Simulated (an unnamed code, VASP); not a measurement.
## Two plane-wave programs on Li2Se

```
CELL_PARAMETERS angstrom
0.00000 3.00250 3.00250
3.00250 0.00000 3.00250
3.00250 3.00250 0.00000
ATOMIC_POSITIONS crystal
Li 0.25000 0.25000 0.25000
Li 0.75000 0.75000 0.75000
Se 0.00000 0.00000 0.00000
```

Alike in both runs: task single point; functional PBEsol; k mesh 6 × 6 × 6; occupations gaussian, width 0.1 eV; no spin polarisation.

```csv
,VASP,unnamed code
version,VASP 6.6.1,unnamed code
potentials or method,"VASP PAW PBE potentials, release 64 (Li_sv, Se)","scalar-relativistic, plane waves, PAW"
plane-wave cutoff (eV),750,420
valence electrons in the cell,12,22
```

VASP gave:

| Property | Result |
| --- | --- |
| gap on the k mesh at the Fermi level (eV) | 2.83 |
| least direct gap on the mesh (eV) | 3.24 |
| pressure (GPa) | -1.0 |

Which values does the unnamed code return?

gap on the k mesh at the Fermi level (eV): 2.84; least direct gap on the mesh (eV): 3.24; pressure (GPa): -1.0.

VASP's potentials were made for PBE, not for PBEsol. The functional is the same, so the differences come from potentials, cutoffs and numerics. VASP's potentials hold 12 valence electrons a cell and the unnamed code's 22, so a difference there can come from the potentials and not from the codes.

Cost of the runs:

- unnamed code: 0.73 s of wall time on 1 thread of an Intel Xeon 6975P-C (Granite Rapids), started by `dft run input.yaml --threads 1 --pin off --max-ram 1228MiB --backend cpu --events-out ev --progress --plain --runs-dir out`.

Each run was timed once on a host shared with other jobs, which can slow it. A run may also have computed things that aren't shown. The unnamed code was a development build.
